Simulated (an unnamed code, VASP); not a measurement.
Two plane-wave programs on CdSe

File INCAR:

```
ALGO = Normal
EDIFF = 1E-6
EDIFFG = -0.005
ENCUT = 600
GGA = PE
IBRION = 2
ISIF = 3
ISMEAR = 0
LASPH = True
LCHARG = False
LREAL = False
LWAVE = False
NELM = 100
NSW = 100
PREC = Accurate
SIGMA = 0.02
```

File KPOINTS:

```
k-points
0
Gamma
  12 12 6
```

The input POSCAR:

```
CdSe
1.0
    4.3843195998      0.0000000000      0.0000000000
   -2.1921597999      3.7969321517      0.0000000000
    0.0000000000      0.0000000000      7.1540873629
Cd Se
2 2
Direct
    0.6666666667      0.3333333333      0.5000328795
    0.3333333333      0.6666666667      1.0000328795
    0.6666666667      0.3333333333      0.8758271205
    0.3333333333      0.6666666667      0.3758271205
```

Input for the unnamed code:

```yaml
crystal:
  lattice:
    - [4.3843195978, 0.0, 0.0]
    - [-2.1921597989, 3.79693215, 0.0]
    - [0.0, 0.0, 7.1540873524]
  atoms:
    - { symbol: Cd, position: [0.6666666667, 0.3333333333, 0.500032879] }
    - { symbol: Cd, position: [0.3333333333, 0.6666666667, 1.000032879] }
    - { symbol: Se, position: [0.6666666667, 0.3333333333, 0.875827121] }
    - { symbol: Se, position: [0.3333333333, 0.6666666667, 0.375827121] }
basis:
  ecutwfc: 420
kpoints:
  mp_grid: { grid: [12, 12, 6] }
hamiltonian:
  xc: pbe
scf:
  occupations: { method: gaussian, width: 0.02 }
output:
  forces: true
  stress: true
  eigenvalues: true
  write_density: true
  write_potential: true
  elf: true
  volumetric_format: npy
relax:
  adjacent_minimum: "off"
  f_tol: 0.005
  max_steps: 80
  cell: { stress_tol: 0.05 }
```

Alike in both runs: task relaxation of cell and atoms; functional PBE; k mesh 12 × 12 × 6; occupations gaussian, width 0.02 eV; no spin polarisation.

|  | VASP | unnamed code |
| --- | --- | --- |
| version | VASP 6.6.1 | unnamed code |
| potentials or method | VASP PAW PBE potentials, release 64 (Cd, Se) | scalar-relativistic, plane waves, PAW |
| plane-wave cutoff (eV) | 600 | 420 |
| valence electrons in the cell | 36 | 72 |

```tsv
	VASP	unnamed code	unnamed code less VASP
gap on the k mesh at the Fermi level, each at its own relaxed structure (eV)	0.53	0.54	+0.010
relaxed volume (Å³/atom)	29.88	29.77	-0.105
relaxed length of the cell vector where the two differ most in proportion (Å)	7.163	7.154	-0.0091
```

VASP's potentials hold 36 valence electrons a cell and the unnamed code's 72, so a difference there can come from the potentials and not from the codes.

Cost of the runs:

- unnamed code: 12 s of wall time on 8 threads of an Arm Neoverse V1, started by `dft run input.yaml --threads 8 --pin off --max-ram 20480MiB --backend cpu --events-out ev --progress --plain --runs-dir out`.

Each time is that of a single run on a host shared with other jobs, which can slow it. The unnamed code's time covers its whole relaxation, of 2 steps. The unnamed code was a development build.
